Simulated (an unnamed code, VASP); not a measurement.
One calculation of LuSc2N3, two programs

```xyz
6
Lattice="7.3100 0.0000 0.0000 -3.6550 6.3307 0.0000 0.0000 0.0000 3.9049" Properties=species:S:1:pos:R:3 pbc="T T T"
Lu    0.0000    0.0000    1.9525
Sc    0.0000    4.2204    1.9525
Sc    3.6550    2.1102    1.9525
N     0.0000    4.2204    0.0000
N     3.6550    2.1102    0.0000
N     0.0000    0.0000    0.0000
```

Alike in both runs: functional PBE; k mesh 6 × 6 × 10; occupations gaussian, width 0.1 eV; no spin polarisation.

The unnamed code relaxed the structure, and its values are those at the end. VASP's run is a single point on that final structure, the one shown.

|  | VASP | unnamed code |
| --- | --- | --- |
| version | VASP 6.6.1 | unnamed code |
| potentials or method | VASP PAW PBE potentials, release 64 (Lu, Sc_sv, N) | scalar-relativistic, plane waves, PAW |
| plane-wave cutoff (eV) | 520 | 420 |
| valence electrons in the cell | 62 | 62 |

```csv
,VASP,unnamed code,unnamed code less VASP
gap on the k mesh at the Fermi level (eV),none,none,-
pressure (GPa),0.3,0.0,-0.31
```

A gap of «none» marks a metal or a gap that the smearing closes.

Spin-orbit coupling is off throughout.

Cost of the runs:

- unnamed code: 178 s of wall time on 1 thread of an Arm Neoverse V1, started by `dft run input.yaml --threads 1 --pin off --max-ram 2560MiB --backend cpu --events-out ev --progress --plain --runs-dir out`.

Each time is that of a single run on a shared host, so it is rough. The unnamed code's time covers its whole relaxation, of 7 steps. The unnamed code was a development build.
